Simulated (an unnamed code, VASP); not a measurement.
**Two plane-wave programs on Cs**

INCAR

```
PREC = Accurate
ENCUT = 520
EDIFF = 1E-7
ISMEAR = -1
SIGMA = 0.1
LREAL = False
LASPH = True
NELM = 80
ALGO = Normal
ISIF = 2
LWAVE = False
LCHARG = False
GGA = CA
NBANDS = 10
```

File KPOINTS:

```
regular mesh
0
Gamma
  5 5 5
```

Contents of POSCAR:

```
Cs
1.0
   -2.8840810378      2.8840810378      2.8840810378
    2.8840810378     -2.8840810378      2.8840810378
    2.8840810378      2.8840810378     -2.8840810378
Cs
1
Direct
    0.0000000000      0.0000000000      0.0000000000
```

Input for the unnamed code:

```yaml
crystal:
  lattice:
    - [-2.8840810378, 2.8840810378, 2.8840810378]
    - [2.8840810378, -2.8840810378, 2.8840810378]
    - [2.8840810378, 2.8840810378, -2.8840810378]
  atoms:
    - { symbol: Cs, position: [0.0, 0.0, 0.0] }
hamiltonian:
  xc: lda
  pseudopotentials:
    kind: paw
    paw:
      Cs: "pseudopotentials/Cs.paw"
basis:
  ecutwfc: 420
  fft_grid_basis: typed
kpoints:
  mp_grid: { grid: [5, 5, 5], shift: [0, 0, 0] }
magnetization:
  spin_polarized: false
scf:
  occupations: { method: fermi_dirac, width: 0.1 }
  lower_state_search: "off"
output:
  stress: true
```

Alike in both runs: task single point; functional LDA; k mesh 5 × 5 × 5; occupations fermi-dirac, width 0.1 eV; no spin polarisation.

|  | VASP | unnamed code |
| --- | --- | --- |
| version | VASP 6.6.1 | unnamed code |
| potentials or method | VASP PAW LDA potentials, release 64 (Cs_sv), cutoff 520 eV | plane waves (420 eV) with PAW, scalar-relativistic |
| valence electrons in the cell | 9 | 9 |

```tsv
	VASP	unnamed code	unnamed code less VASP
pressure (GPa)	0.0	0.0	+0.01
```

LDA's correlation is that of Perdew and Zunger in VASP and of Perdew and Wang (1992) in the unnamed code.

Spin-orbit coupling is off throughout.

Time and hardware:

|  | unnamed code | VASP |
| --- | --- | --- |
| wall time | 0.43 s | not given |
| run on | 2 threads | 1 core |
| processor | Arm Neoverse V2 | Intel Xeon 6975P-C |
| launch command | `dft run input.yaml --threads 2 --pin off --max-ram 5120MiB --backend cpu --events-out ev --progress --plain --runs-dir out` | `mpirun -np 1 vasp_std > vasp.out` |

Each time is that of a single run on a host shared with other jobs, which can slow it. A run may also have computed things that aren't shown. The unnamed code was a development build. These times show the scale of the cost.
